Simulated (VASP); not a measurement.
# SiO2 (P4_12_12) in VASP: a series of runs, part 2 of 2

VASP 6.6.1. Earlier steps stand in the parts before.

## Step 4: Single point, PBE (15.13 Å³/atom)

This run uses another cell than the first one, of 15.13 Å³/atom.

INCAR

```
SYSTEM = SiO2
  PREC = Accurate
  ENCUT = 600
  EDIFF = 1E-6
  ISMEAR = -1
  SIGMA = 0.02
  LREAL = .FALSE.
  LASPH = .TRUE.
  NELM = 120
  ALGO = Normal
  ISIF = 2
  LWAVE = .FALSE.
  LCHARG = .FALSE.
  GGA = PE
  NBANDS = 44
  GGA_COMPAT = .FALSE.
```

KPOINTS

```
regular mesh
0
G
  6 6 5
  0 0 0
```

POSCAR

```
SiO2
1.0
    5.0702286821      0.0000000000      0.0000000000
    0.0000000000      5.0702286821      0.0000000000
    0.0000000000      0.0000000000      7.0615325242
Si O
4 8
Direct
    0.2957205494      0.2957205494      0.0000000000
    0.2042794506      0.7957205494      0.2500000000
    0.7042794506      0.7042794506      0.5000000000
    0.7957205494      0.2042794506      0.7500000000
    0.2405737641      0.0972255274      0.1762758566
    0.4027744726      0.7405737641      0.4262758566
    0.7594262359      0.9027744726      0.6762758566
    0.5972255274      0.2594262359      0.9262758566
    0.7405737641      0.4027744726      0.5737241434
    0.9027744726      0.7594262359      0.3237241434
    0.2594262359      0.5972255274      0.0737241434
    0.0972255274      0.2405737641      0.8237241434
```

Potentials or basis: VASP PAW PBE potentials, release 64 (Si, O).

Started as:

```console
$ cat potpaw_PBE.64/Si/POTCAR potpaw_PBE.64/O/POTCAR > POTCAR
$ mpirun -np 1 vasp_std > vasp.out
```

OUTCAR:

```text
SYSTEM = SiO2
   PREC = Accurate
   ENCUT = 600
   EDIFF = 1E-6
   ISMEAR = -1
   LREAL = .FALSE.
   LASPH = .TRUE.
   NELM = 120
   ISIF = 2
   GGA = PE

 ion  position               nearest neighbor table
   1  0.296  0.296  0.000-   5 1.62  12 1.62  11 1.63   8 1.63   2 3.12   4 3.12   2 3.12   4 3.12

   2  0.204  0.796  0.250-   6 1.62  11 1.62  10 1.63   5 1.63   1 3.12   3 3.12   1 3.12   3 3.12

   3  0.704  0.704  0.500-   7 1.62  10 1.62   9 1.63   6 1.63   2 3.12   4 3.12   4 3.12   2 3.12

   4  0.796  0.204  0.750-   8 1.62   9 1.62   7 1.63  12 1.63   1 3.12   3 3.12   3 3.12   1 3.12

   5  0.241  0.097  0.176-   1 1.62   2 1.63
   6  0.403  0.741  0.426-   2 1.62   3 1.63
   7  0.759  0.903  0.676-   3 1.62   4 1.63
   8  0.597  0.259  0.926-   4 1.62   1 1.63
   9  0.741  0.403  0.574-   4 1.62   3 1.63
  10  0.903  0.759  0.324-   3 1.62   2 1.63
  11  0.259  0.597  0.074-   2 1.62   1 1.63
  12  0.097  0.241  0.824-   1 1.62   4 1.63

  LATTYP: Found a simple tetragonal cell.
 ALAT       =     5.0702286821
 C/A-ratio  =     1.3927443843
[... 208 lines left out ...]
 Fermi energy:         0.2141006096

 k-point     1 :       0.0000    0.0000    0.0000
  band No.  band energies     occupation
      1     -19.5549      2.00000
      2     -18.6892      2.00000
      3     -18.6892      2.00000
      4     -17.5638      2.00000
      5     -17.5361      2.00000
      6     -17.5357      2.00000
[... 1117 lines left out ...]
     43      11.0317      0.00000
     44      11.0322      0.00000

 [... further k-points ...]
[... 5 lines left out ...]
  --------------------------------------------------------------------------------------
  -------------------------------------------------------------------------------------
  Total       -0.0115074     -0.0115074      0.0450905      0.0000000      0.0000000     -0.0000000
  in kB       -0.1015623     -0.1015623      0.3979621      0.0000000      0.0000000     -0.0000000
  external PRESSURE =       0.0649458 kB  Pullay stress =       0.0000000 kB

 VOLUME and BASIS-vectors are now :
 -----------------------------------------------------------------------------
  energy-cutoff  :      600.00
  volume of cell :      181.53
      direct lattice vectors                 reciprocal lattice vectors
     5.070228682  0.000000000  0.000000000     0.197229763  0.000000000  0.000000000
     0.000000000  5.070228682  0.000000000     0.000000000  0.197229763  0.000000000
     0.000000000  0.000000000  7.061532524     0.000000000  0.000000000  0.141612320

 POSITION                                       TOTAL-FORCE (eV/Angst)
 -----------------------------------------------------------------------------------
      1.49937      1.49937      0.00000         0.019152      0.019152     -0.000000
      1.03574      4.03449      1.76538        -0.019152      0.019152     -0.000000
      3.57086      3.57086      3.53077        -0.019152     -0.019152     -0.000000
      4.03449      1.03574      5.29615         0.019152     -0.019152     -0.000000
      1.21976      0.49296      1.24478        -0.002760     -0.006291     -0.011179
      2.04216      3.75488      3.01016         0.006291     -0.002760     -0.011179
      3.85046      4.57727      4.77554         0.002760      0.006291     -0.011179
      3.02807      1.31535      6.54093        -0.006291      0.002760     -0.011179
      3.75488      2.04216      4.05137        -0.002760      0.006291      0.011179
      4.57727      3.85046      2.28599         0.006291      0.002760      0.011179
      1.31535      3.02807      0.52061         0.002760     -0.006291      0.011179
      0.49296      1.21976      5.81675        -0.006291     -0.002760      0.011179
 -----------------------------------------------------------------------------------
    total drift:                               -0.000000      0.000000     -0.000000

  FREE ENERGIE OF THE ION-ELECTRON SYSTEM (eV)
  ---------------------------------------------------
  free  energy   TOTEN  =       -94.9786196879 eV

  energy  without entropy=      -94.9786196879  energy(sigma->0) =      -94.97861969
```

Wall time 5.3 min (1 thread of Oxide Virtual Turin-like, shared host); peak memory 0.38 GiB.

Results:

```
Free energy            : -94.9786 eV
Pressure               : 0.0 GPa
Largest force          : 0.027 eV/Å
Band gap on the k mesh : 5.53 eV
```

Forces in eV/Å, atoms in the order of the input:
```
Si   0.019  0.019  0.000
Si  -0.019  0.019  0.000
Si  -0.019 -0.019  0.000
Si   0.019 -0.019  0.000
O   -0.003 -0.006 -0.011
O    0.006 -0.003 -0.011
O    0.003  0.006 -0.011
O   -0.006  0.003 -0.011
O   -0.003  0.006  0.011
O    0.006  0.003  0.011
O    0.003 -0.006  0.011
O   -0.006 -0.003  0.011
```

## Step 5: The runs side by side

| cell | gap on the mesh (eV) | pressure (GPa) | largest force (eV/Å) |
| --- | --- | --- | --- |
| a = 4.973, b = 4.973, c = 7.133 Å, 12 atoms, atomic positions A | 5.60 | 0.6 | 0.03 |
| a = 5.038, b = 5.038, c = 7.017 Å, 12 atoms, atomic positions B | 5.56 | 0.4 | 0.02 |
| a = 5.070, b = 5.070, c = 7.062 Å, 12 atoms, atomic positions C | 5.53 | 0.0 | 0.03 |

Alike in all rows: task single point; level PBE; potentials or basis VASP PAW PBE potentials, release 64 (Si, O); no spin polarisation; k mesh 6 × 6 × 5; cutoff (eV) 600; smearing fermi-dirac 0.02 eV.

Absolute energies hang on the potentials; compare differences alone.
